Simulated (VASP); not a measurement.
Here is a VASP 6.6.1 calculation.

File INCAR:

```
ALGO = Normal ; EDIFF = 1E-6
ENCUT = 600 ; GGA_COMPAT = False
ISIF = 2 ; ISMEAR = -1
LASPH = True ; LCHARG = False
LREAL = False ; LWAVE = False
NBANDS = 7 ; NELM = 120
PREC = Accurate ; SIGMA = 0.01
```

The input KPOINTS:

```
k-points
0
Gamma
  9 9 7
```

File POSCAR:

```
Mg
1.0
    3.0850000000      0.0000000000      0.0000000000
   -1.5425000000      2.6716880000      0.0000000000
    0.0000000000      0.0000000000      3.5230000000
Mg
1
Direct
    0.0000000000      0.0000000000      0.0000000000
```

Potentials or basis: VASP PAW LDA potentials, release 64 (Mg).

The run is started by

```console
$ cat potpaw_LDA.64/Mg/POTCAR > POTCAR
$ mpirun -np 1 vasp_std > vasp.out
```

Task: Estimate the band gap on the k mesh.

Result: Zero (bands 1 and 2 overlap by 3.83 eV).

Task: Estimate the pressure.

Result: -2.6 GPa.

Stress tensor (GPa, compression positive):
```
-1.28  0.00  0.00
 0.00 -1.28  0.00
 0.00  0.00 -5.21
```

The LDA single point behind this took 5.7 s on one MPI rank of Intel Xeon 8481C. The host was shared, so the time is rough.
